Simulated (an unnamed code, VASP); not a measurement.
## One calculation of Ge2Pt3, two programs

```
CELL_PARAMETERS angstrom
4.40042 0.00000 0.00000
0.00000 4.40042 0.00000
0.00000 0.00000 4.56260
ATOMIC_POSITIONS crystal
Ge 0.50000 0.50000 0.21686
Ge 0.50000 0.50000 0.78314
Pt 0.00000 0.50000 0.50000
Pt 0.50000 0.00000 0.50000
Pt 0.00000 0.00000 0.50000
```

Alike in both runs: task single point; functional PBE; k mesh 4 × 4 × 4; occupations gaussian, width 0.1 eV; no spin polarisation.

|  | VASP | unnamed code |
| --- | --- | --- |
| version | VASP 6.6.1 | unnamed code |
| potentials or method | VASP PAW PBE potentials, release 64 (Ge_d, Pt_sv_GW), cutoff 500 eV | scalar-relativistic, plane waves, PAW |
| valence electrons in the cell | 82 | 82 |

```tsv
	VASP	unnamed code	unnamed code less VASP
gap on the k mesh at the Fermi level (eV)	none	none	-
rms of the force components (eV/Å)	2.472	2.420	-0.0524
```

Atom by atom the forces differ by 0.052 eV/Å (rms over components). A gap of «none» marks a metal or a gap that the smearing closes.

Neither program's run includes spin-orbit coupling.

Cost of the runs:

- unnamed code: 2 s of wall time on 1 thread of an AMD EPYC 9R45 (Zen 5), started by `dft run input.yaml --threads 1 --pin off --max-ram 2560MiB --backend cpu --events-out ev --progress --plain --runs-dir out`.

Each time is that of a single run on a shared host, so it is rough. A run may also have computed things that aren't shown. The unnamed code was a development build.
